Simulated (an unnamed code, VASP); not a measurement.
## Ir: VASP beside the unnamed code

POSCAR

```
Ir
1.0
    0.0000000000      1.9156000000      1.9156000000
    1.9156000000      0.0000000000      1.9156000000
    1.9156000000      1.9156000000      0.0000000000
Ir
1
Direct
    0.0000000000      0.0000000000      0.0000000000
```

File INCAR.step1:

```
PREC     = Accurate       # precision mode
ENCUT    = 620            # plane-wave cutoff, eV
ISMEAR   = 0              # smearing method
SIGMA    = 0.1            # smearing width, eV
LREAL    = False          # projectors in reciprocal space
LASPH    = True           # aspherical terms in the spheres
NELM     = 120            # most SCF steps
GGA      = PE             # functional
ALGO     = Normal         # electronic algorithm
EDIFF    = 1E-5           # SCF threshold, eV
LWAVE    = True           # write WAVECAR
LCHARG   = False          # write CHGCAR
GGA_COMPAT= False        
IBRION   = 2              # ionic algorithm
ISIF     = 3              # what is computed and relaxed
EDIFFG   = -0.005         # ionic threshold
NELMIN   = 4            
NSW      = 100            # ionic steps
```

File INCAR.step2:

```
PREC     = Accurate       # precision mode
ENCUT    = 620            # plane-wave cutoff, eV
EDIFF    = 1E-7           # SCF threshold, eV
ISMEAR   = 0              # smearing method
SIGMA    = 0.1            # smearing width, eV
LREAL    = False          # projectors in reciprocal space
LASPH    = True           # aspherical terms in the spheres
NELM     = 120            # most SCF steps
ALGO     = Normal         # electronic algorithm
ISIF     = 3              # what is computed and relaxed
LWAVE    = False          # write WAVECAR
LCHARG   = False          # write CHGCAR
METAGGA  = R2SCAN         # meta-GGA
LMIXTAU  = True         
IBRION   = 2              # ionic algorithm
NSW      = 100            # ionic steps
EDIFFG   = -0.005         # ionic threshold
ISTART   = 1            
GGA_COMPAT= False        
NELMIN   = 4
```

The input KPOINTS:

```
Automatic mesh
0
Gamma
  18 18 18
```

Input for the unnamed code:

```yaml
crystal:
  lattice:
    - [0.0, 1.9156, 1.9156]
    - [1.9156, 0.0, 1.9156]
    - [1.9156, 1.9156, 0.0]
  atoms:
    - { symbol: Ir, position: [0.0, 0.0, 0.0] }
basis:
  ecutwfc: 500
kpoints:
  mp_grid: { grid: [18, 18, 18] }
hamiltonian:
  xc: r2scan
scf:
  occupations: { method: gaussian, width: 0.1 }
output:
  forces: true
  stress: true
  eigenvalues: true
relax:
  adjacent_minimum: "off"
  f_tol: 0.005
  max_steps: 80
  cell: { stress_tol: 0.05 }
```

Alike in both runs: task relaxation of cell and atoms; functional r2SCAN; k mesh 18 × 18 × 18; occupations gaussian, width 0.1 eV; no spin polarisation.

|  | VASP | unnamed code |
| --- | --- | --- |
| version | VASP 6.6.1 | unnamed code |
| potentials or method | VASP PAW PBE potentials, release 64 (Ir_sv_GW) | scalar-relativistic, plane waves, PAW |
| plane-wave cutoff (eV) | 620 | 500 |
| valence electrons in the cell | 17 | 17 |

```tsv
	VASP	unnamed code	unnamed code less VASP
gap on the k mesh at the Fermi level, each at its own relaxed structure (eV)	none	none	-
relaxed volume (Å³/atom)	14.17	14.20	+0.036
relaxed length of the cell vector where the two differ most in proportion (Å)	2.716	2.718	+0.0023
```

VASP's potentials were made for PBE, not for r2SCAN. A gap of «none» marks a metal or a gap that the smearing closes.

Neither program's run includes spin-orbit coupling.

Cost of the runs:

- unnamed code: 22 s of wall time on 1 thread of an Arm Neoverse V2, started by `dft run input.yaml --threads 1 --pin off --max-ram 2560MiB --backend cpu --events-out ev --progress --plain --runs-dir out`.

Each time is that of a single run on a shared host, so it is rough. The unnamed code's time covers its whole relaxation, of 5 steps. The unnamed code was a development build. These times show the scale of the cost.
